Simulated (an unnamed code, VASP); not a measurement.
## One calculation of SnBrCl3, two programs

File POSCAR:

```
SnBrCl3
1.0
    4.8758190962      0.0000000000      0.0000000000
    0.0000000000      4.8758190962      0.0000000000
    0.0000000000      0.0000000000      8.0714576669
Sn Br Cl
1 1 3
Direct
    0.5000000000      0.5000000000      0.4380366292
    0.0000000000      0.0000000000      0.9289942184
    0.5000000000      0.0000000000      0.2910411098
    0.0000000000      0.5000000000      0.2910411098
    0.0000000000      0.0000000000      0.6590889527
```

The input INCAR.step1:

```
PREC     = Accurate       # precision mode
ENCUT    = 520            # plane-wave cutoff, eV
ISMEAR   = 0              # smearing method
SIGMA    = 0.02           # smearing width, eV
LREAL    = F              # projectors in reciprocal space
LASPH    = T              # aspherical terms in the spheres
NELM     = 60             # most SCF steps
NBANDS   = 29             # bands
GGA      = PE             # functional
ALGO     = Normal         # electronic algorithm
EDIFF    = 1E-4           # SCF threshold, eV
LWAVE    = T              # write WAVECAR
LCHARG   = F              # write CHGCAR
```

File INCAR.step2:

```
PREC     = Accurate       # precision mode
ENCUT    = 520            # plane-wave cutoff, eV
EDIFF    = 1E-6           # SCF threshold, eV
ISMEAR   = 0              # smearing method
SIGMA    = 0.02           # smearing width, eV
LREAL    = F              # projectors in reciprocal space
LASPH    = T              # aspherical terms in the spheres
NELM     = 60             # most SCF steps
ALGO     = Normal         # electronic algorithm
ISIF     = 2              # what is computed and relaxed
LWAVE    = F              # write WAVECAR
LCHARG   = F              # write CHGCAR
METAGGA  = R2SCAN         # meta-GGA
LMIXTAU  = T            
NBANDS   = 29             # bands
ISTART   = 1
```

Contents of KPOINTS:

```
Automatic mesh
0
Gamma
  6 6 4
```

Input for the unnamed code:

```yaml
crystal:
  lattice:
    - [4.8758190962, 0.0, 0.0]
    - [0.0, 4.8758190962, 0.0]
    - [0.0, 0.0, 8.0714576669]
  atoms:
    - { symbol: Sn, position: [0.5, 0.5, 0.4380366292] }
    - { symbol: Br, position: [0.0, 0.0, 0.9289942184] }
    - { symbol: Cl, position: [0.5, 0.0, 0.2910411098] }
    - { symbol: Cl, position: [0.0, 0.5, 0.2910411098] }
    - { symbol: Cl, position: [0.0, 0.0, 0.6590889527] }
basis:
  ecutwfc: 500
kpoints:
  mp_grid: { grid: [6, 6, 4] }
  band_path:
    path:
      - [[0.0, 0.0, 0.0], [0.0, 0.5, 0.0], [0.5, 0.5, 0.0], [0.0, 0.0, 0.0], [0.0, 0.0, 0.5], [0.0, 0.5, 0.5], [0.5, 0.5, 0.5], [0.0, 0.0, 0.5]]
      - [[0.0, 0.5, 0.0], [0.0, 0.5, 0.5]]
      - [[0.5, 0.5, 0.0], [0.5, 0.5, 0.5]]
    npoints: 14
hamiltonian:
  xc: r2scan
scf:
  occupations: { method: gaussian, width: 0.02 }
  n_extra_bands: 12
output:
  forces: true
  stress: true
  eigenvalues: true
  populations: true
  dos: { projected: true, de: 0.02, nscf_kmesh: { grid: [9, 9, 6] } }
  bader: true
  write_density: true
  write_potential: true
  elf: true
  volumetric_format: npy
```

Alike in both runs: task single point; functional r2SCAN; k mesh 6 × 6 × 4; occupations gaussian, width 0.02 eV; no spin polarisation.

```csv
,VASP,unnamed code
version,VASP 6.6.1,unnamed code
potentials or method,"VASP PAW PBE potentials, release 64 (Sn_d, Br, Cl)","scalar-relativistic, plane waves, PAW"
plane-wave cutoff (eV),520,500
valence electrons in the cell,42,42
```

The unnamed code gave:

- gap on the k mesh at the Fermi level (eV): 1.90
- least direct gap on the mesh (eV): 2.09
- pressure (GPa): -0.9
- traceless stress, the component that is largest in VASP (GPa): -0.10
- rms of the force components (eV/Å): 0.085

**Question.** Which values does VASP return?

**Answer.** gap on the k mesh at the Fermi level (eV): 1.89; least direct gap on the mesh (eV): 2.10; pressure (GPa): -1.0; traceless stress, the component that is largest in VASP (GPa): -0.19; rms of the force components (eV/Å): 0.105.

VASP's potentials were made for PBE, not for r2SCAN. Atom by atom the forces differ by 0.024 eV/Å (rms over components). The functional is the same, so the differences come from potentials, cutoffs and numerics. The unnamed code's warnings: xc potential rough in thin density.

Run times:

- unnamed code: 123 s of wall time on 1 thread of an Intel Xeon Platinum 8488C (Sapphire Rapids), started by `dft run input.yaml --threads 1 --pin off --max-ram 2560MiB --backend cpu --events-out ev --progress --plain --runs-dir out`.

Each run was timed once on a host shared with other jobs, which can slow it. A run may also have computed things that aren't shown. The unnamed code was a development build. These times show the scale of the cost.
